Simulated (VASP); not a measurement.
A run of VASP 6.6.1:

INCAR

```
SYSTEM = SnSe2
ALGO = Normal ; EDIFF = 1E-6
ENCUT = 400 ; GGA = PS
GGA_COMPAT = .False. ; ISIF = 2
ISMEAR = -1 ; LASPH = .True.
LCHARG = .False. ; LREAL = .False.
LWAVE = .False. ; NBANDS = 20
NELM = 120 ; NELMDL = -8
PREC = Accurate ; SIGMA = 0.05
```

The input KPOINTS:

```
k-points
0
Gamma
  9 9 1
  0 0 0
```

The input POSCAR:

```
SnSe2
1.0
    3.9535538850      0.0000000000      0.0000000000
   -1.9767769425      3.4238780996      0.0000000000
    0.0000000000      0.0000000000     18.0000000000
Sn Se
1 2
Direct
    0.0000000000      0.0000000000      0.5000000000
    0.3333330000      0.6666670000      0.5852590000
    0.6666670000      0.3333330000      0.4147410000
```

Potentials or basis: VASP PAW PBE potentials, release 64 (Sn_d, Se).

The run is started by

```console
$ cat potpaw_PBE.64/Sn_d/POTCAR potpaw_PBE.64/Se/POTCAR > POTCAR
$ mpirun -np 1 vasp_std > vasp.out
```

Hardware: 1 thread of Intel Xeon 8259CL, on a shared host.

Q: Estimate the wall time of this run.

A: It took 2.4 min on 1 thread of Intel Xeon 8259CL (shared host), peak memory 0.31 GiB. Counts: scf iterations 22, k points 12.
